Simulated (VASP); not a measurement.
# CsCo3 (Pm-3m) in VASP: relaxation of cell and atoms with PBE

Aim: the relaxation of cell and atoms of CsCo3 with PBE.

Everything below comes from runs of VASP 6.6.1. Logs are shortened: lines on timing, memory, paths and dates and some standing lists are left out, and cuts for length are marked.

## 1. The cell of the first run

Symmetry: Pm-3m, No. 221, cubic system. The conventional cell has a = 3.991 Å, b = 3.991 Å, c = 3.991 Å, α = 90.00°, β = 90.00°, γ = 90.00°. Cs (site symmetry m-3m) has 12 Co at 2.82 Å within 3.7 Å. Within 3.7 Å of Co (site symmetry 4/mmm) lie 4 Cs at 2.82 Å and 8 Co at 2.82 Å.

## 2. Relaxation of cell and atoms, PBE, collinear spin, ferromagnetic start

The input, INCAR:

```
ALGO = Fast
EDIFF = 1E-6
EDIFFG = -0.01
ENCUT = 600
GGA = PE
IBRION = 2
ISIF = 3
ISMEAR = 0
ISPIN = 2
KPAR = 2
LASPH = T
LCHARG = F
LMAXMIX = 4
LORBIT = 11
LREAL = F
LWAVE = F
MAGMOM = 0 1.69 1.69 1.69
NELM = 150
NSW = 100
PREC = Accurate
SIGMA = 0.1
```

The input, KPOINTS:

```
k-points
0
Gamma
  12 12 12
```

The input, POSCAR:

```
CsCo3
1.0
    3.9907862604      0.0000000000      0.0000000000
    0.0000000000      3.9907862604      0.0000000000
    0.0000000000      0.0000000000      3.9907862604
Cs Co
1 3
Direct
    0.0000000000      0.0000000000      0.0000000000
    0.0000000000      0.5000000000      0.5000000000
    0.5000000000      0.0000000000      0.5000000000
    0.5000000000      0.5000000000      0.0000000000
```

Potentials or basis: VASP PAW PBE potentials, release 64 (Cs_sv, Co).

The run is started by

```console
> cat potpaw_PBE.64/Cs_sv/POTCAR potpaw_PBE.64/Co/POTCAR > POTCAR
> mpirun -np 2 vasp_std > vasp.out
```

OUTCAR:

```text
EDIFF = 1E-6
   EDIFFG = -0.01
   ENCUT = 600
   GGA = PE
   IBRION = 2
   ISIF = 3
   ISMEAR = 0
   ISPIN = 2
   LASPH = T
   LORBIT = 11
   LREAL = F
   NELM = 150
   NSW = 100
   PREC = Accurate

 ion  position               nearest neighbor table
   1  0.000  0.000  0.000-   2 2.82   3 2.82   4 2.82   2 2.82   3 2.82   2 2.82   4 2.82   2 2.82
                             3 2.82   4 2.82   3 2.82   4 2.82
   2  0.000  0.500  0.500-   1 2.82   3 2.82   4 2.82   1 2.82   4 2.82   1 2.82   3 2.82   1 2.82
                             3 2.82   4 2.82   4 2.82   3 2.82
   3  0.500  0.000  0.500-   1 2.82   2 2.82   4 2.82   1 2.82   4 2.82   2 2.82   4 2.82   4 2.82
                             1 2.82   2 2.82   1 2.82   2 2.82
   4  0.500  0.500  0.000-   1 2.82   2 2.82   3 2.82   2 2.82   3 2.82   1 2.82   3 2.82   3 2.82
                             1 2.82   2 2.82   2 2.82   1 2.82

  LATTYP: Found a simple cubic cell.
 ALAT       =     3.9907862604

  Lattice vectors:

 A1 = (   3.9907862604,   0.0000000000,   0.0000000000)
 A2 = (   0.0000000000,   3.9907862604,   0.0000000000)
 A3 = (   0.0000000000,   0.0000000000,   3.9907862604)

Analysis of symmetry for initial positions (statically):
=====================================================================
 Subroutine PRICEL returns:
 Original cell was already a primitive cell.

 Routine SETGRP: Setting up the symmetry group for a
 simple cubic supercell.

 Subroutine GETGRP returns: Found 48 space group operations
 (whereof 48 operations were pure point group operations)
 out of a pool of 48 trial point group operations.

The static configuration has the point symmetry O_h .

Analysis of symmetry for dynamics (positions and initial velocities):
=====================================================================
 Subroutine PRICEL returns:
 Original cell was already a primitive cell.

 Routine SETGRP: Setting up the symmetry group for a
 simple cubic supercell.

 Subroutine GETGRP returns: Found 48 space group operations
 (whereof 48 operations were pure point group operations)
 out of a pool of 48 trial point group operations.

The dynamic configuration has the point symmetry O_h .

Analysis of structural, dynamic, and magnetic symmetry:
=====================================================================
 Subroutine PRICEL returns:
 Original cell was already a primitive cell.

 Routine SETGRP: Setting up the symmetry group for a
[... 126 lines left out ...]
   EFERMI_NEDOS =   21; number of points for ismear=-14 and -15
   IALGO  =     68    algorithm
   IMIX   =      4    mixing-type and parameters
     AMIX     =   0.40;   BMIX     =  1.00
     AMIX_MAG =   1.60;   BMIX_MAG =  1.00
  volume/ion in A,a.u.               =      15.89       107.23
  Fermi-wavevector in a.u.,A,eV,Ry     =   1.354515  2.559662 24.962762  1.834711
  Thomas-Fermi vector in A             =   2.481680
   LORBIT       =     11    0 simple, 1 ext, 2 COOP (PROOUT), +10 PAW based schemes
   GGA     = PE    functional components
   LHFCALC =     F    Hartree Fock is set to
   AEXX    =    0.0000 exact exchange contribution
   IVDW    =     0    specifies the selected vdW correction
   LEPSILON=     F    determine dielectric tensor
   LRPA    =     F    only Hartree local field effects (RPA)
 conjugate gradient relaxation of ions
 spin polarized calculation
 RMM-DIIS sequential band-by-band and
 Gauss-broadening in eV      SIGMA  =   0.10
  energy-cutoff  :      600.00
  volume of cell :       63.56
 maximum number of plane-waves:      2176
 NGX is ok and might be reduce to    32

--------------------------------------- Ionic step        1  -------------------------------------------

 number of electron      35.9999963 magnetization       4.3997717

 Free energy of the ion-electron system (eV)
  ---------------------------------------------------
  ext. energy  EPLUGINS =         0.00000000
  ---------------------------------------------------
  free energy    TOTEN  =       -15.08087294 eV

  energy without entropy =      -15.04576656  energy(sigma->0) =      -15.06331975

------------------------ aborting loop because EDIFF is reached ----------------------------------------

  FORCE on cell =-STRESS in cart. coord.  units (eV):
  Direction    XX          YY          ZZ          XY          YZ          ZX
  --------------------------------------------------------------------------------------
  -------------------------------------------------------------------------------------
  Total        0.6049269      0.6049269      0.6049269      0.0000000      0.0000000      0.0000000
  in kB       15.2488847     15.2488847     15.2488847      0.0000000      0.0000000      0.0000000
  external PRESSURE =      15.2488847 kB  Pullay stress =       0.0000000 kB
[... 63 lines left out ...]
--------------------------------------- Ionic step        3  -------------------------------------------

 number of electron      35.9999978 magnetization       4.4410042

 Free energy of the ion-electron system (eV)
  ---------------------------------------------------
  ext. energy  EPLUGINS =         0.00000000
  ---------------------------------------------------
  free energy    TOTEN  =       -15.08854950 eV

  energy without entropy =      -15.04982961  energy(sigma->0) =      -15.06918956

 E-fermi :   7.2923     XC(G=0): -11.8365

 val. band max:        7.2904021783   @ k =   0.5000   0.3333   0.2500
 cond. band min:       7.2974984512   @ k =   0.4167   0.1667   0.0833
 fundamental gap:      0.0070962729
 Fermi energy:         7.2923454823

 spin component 1

 k-point     1 :       0.0000    0.0000    0.0000
  band No.  band energies     occupation
      1     -15.1549      1.00000
      2      -1.8285      1.00000
      3      -1.8285      1.00000
      4      -1.8285      1.00000
      5       2.0034      1.00000
      6       3.4983      1.00000
[... 661 lines left out ...]
     24      10.8498      0.00000
     25      11.7389      0.00000

 [... further k-points ...]

 spin component 2

 k-point     1 :       0.0000    0.0000    0.0000
  band No.  band energies     occupation
      1     -15.1406      1.00000
      2      -1.8561      1.00000
      3      -1.8561      1.00000
      4      -1.8561      1.00000
      5       2.1479      1.00000
      6       4.2352      1.00000
[... 694 lines left out ...]
  FREE ENERGIE OF THE ION-ELECTRON SYSTEM (eV)
  ---------------------------------------------------
  free  energy   TOTEN  =       -15.0885494993 eV

  energy  without entropy=      -15.0498296113  energy(sigma->0) =      -15.06918956

 reached required accuracy - stopping structural energy minimisation

 total charge

# of ion       s       p       d       tot
------------------------------------------
    1        1.872   4.362   0.448   6.682
    2        0.381   0.258   7.341   7.981
    3        0.381   0.258   7.341   7.981
    4        0.381   0.258   7.341   7.981
--------------------------------------------------
tot          3.017   5.136  22.472  30.624

 magnetization (x)

# of ion       s       p       d       tot
------------------------------------------
    1        0.000   0.089  -0.071   0.018
    2       -0.004  -0.017   1.566   1.544
    3       -0.004  -0.017   1.566   1.544
    4       -0.004  -0.017   1.566   1.544
--------------------------------------------------
tot         -0.013   0.039   4.625   4.651
```

OSZICAR:

```text
N       E                     dE             d eps       ncg     rms          rms(c)
DAV:   1     0.268700815330E+03    0.26870E+03   -0.18099E+04  8400   0.188E+03
DAV:   2     0.327024192473E+01   -0.26543E+03   -0.25477E+03  8442   0.361E+02
[... 31 lines left out ...]
RMM:   2    -0.150947687408E+02   -0.13725E-02   -0.58201E-02  8403   0.240E+00    0.730E-01
RMM:   3    -0.150886836188E+02    0.60851E-02   -0.17201E-02  8409   0.161E+00    0.119E-01
RMM:   4    -0.150885760380E+02    0.10758E-03   -0.67709E-04  8539   0.121E-01    0.637E-02
RMM:   5    -0.150885570900E+02    0.18948E-04   -0.14341E-04  8690   0.773E-02    0.221E-02
RMM:   6    -0.150885506207E+02    0.64692E-05   -0.24800E-05  8673   0.373E-02    0.135E-02
RMM:   7    -0.150885494406E+02    0.11801E-05   -0.77745E-06  7704   0.171E-02    0.586E-03
RMM:   8    -0.150885494993E+02   -0.58689E-07   -0.15656E-06  5193   0.117E-02
   3 F= -.15088549E+02 E0= -.15069190E+02  d E =-.767656E-02  mag=     4.4411
```

Wall time 2 min (2 MPI ranks of Intel Xeon 6975P-C (Granite Rapids), shared host); peak memory 0.38 GiB.

What came out:

- Free energy: -15.0885 eV
- Relaxed volume: 16.29 Å³/atom
- Relaxed cell: a = 4.024 Å, b = 4.024 Å, c = 4.024 Å, α = 90.00°, β = 90.00°, γ = 90.00°
- Space group after relaxing (to 0.1 Å): Pm-3m (No. 221)
- Energy gained by relaxing: 1.9 meV/atom
- Ionic steps: 3
- Pressure after relaxing: 0.0 GPa
- Net moment: 4.44 μB per cell
- Site moments: Cs +0.02; Co +1.54 μB
- Valence electrons inside the program's atomic spheres: Cs 6.68; Co 7.98

Step by step:
```
step  energy change (eV)  largest force (eV/Å)  pressure (GPa)  volume (Å³)
   1              0.0000                0.0000            1.52        63.56
   2             -0.0076                0.0000            0.19        64.96
   3             -0.0077                0.0000            0.01        65.16
```

Final structure:
```
CELL_PARAMETERS angstrom
4.02398 0.00000 0.00000
0.00000 4.02398 0.00000
0.00000 0.00000 4.02398
ATOMIC_POSITIONS crystal
Cs 0.00000 0.00000 0.00000
Co 0.00000 0.50000 0.50000
Co 0.50000 0.00000 0.50000
Co 0.50000 0.50000 0.00000
```

Levels at points of the mesh, in eV from the Fermi level:
Spin up:
| k point | band 17 | band 18 | band 19 | band 20 | band 21 | band 22 | band 23 | band 24 |
| --- | --- | --- | --- | --- | --- | --- | --- | --- |
| (0.00, 0.00, 0.00) | -0.98 | -0.86 | -0.86 | -0.86 | 2.93 | 2.93 | 4.29 | 4.29 |
| (0.50, 0.00, 0.00) | -1.32 | -1.24 | -1.24 | -0.86 | 0.19 | 2.42 | 2.42 | 2.82 |
| (0.50, 0.50, 0.00) | -1.46 | -1.21 | -1.21 | -1.01 | 0.29 | 2.74 | 2.74 | 3.89 |
| (0.50, 0.50, 0.50) | -0.97 | -0.97 | -0.97 | -0.67 | 1.35 | 1.35 | 1.35 | 5.70 |
Spin down:
| k point | band 13 | band 14 | band 15 | band 16 | band 17 | band 18 | band 19 | band 20 |
| --- | --- | --- | --- | --- | --- | --- | --- | --- |
| (0.00, 0.00, 0.00) | -0.48 | -0.48 | 0.34 | 0.34 | 0.63 | 0.74 | 0.74 | 0.74 |
| (0.50, 0.00, 0.00) | -0.54 | -0.54 | -0.15 | -0.13 | 0.12 | 0.12 | 0.41 | 0.74 |
| (0.50, 0.50, 0.00) | -0.35 | -0.35 | -0.31 | -0.09 | 0.05 | 0.19 | 0.30 | 0.36 |
| (0.50, 0.50, 0.50) | -0.38 | -0.38 | -0.38 | -0.26 | -0.26 | 0.62 | 0.62 | 0.62 |

Caveat: spin-orbit coupling is left out, which moves the levels of the heavy elements.
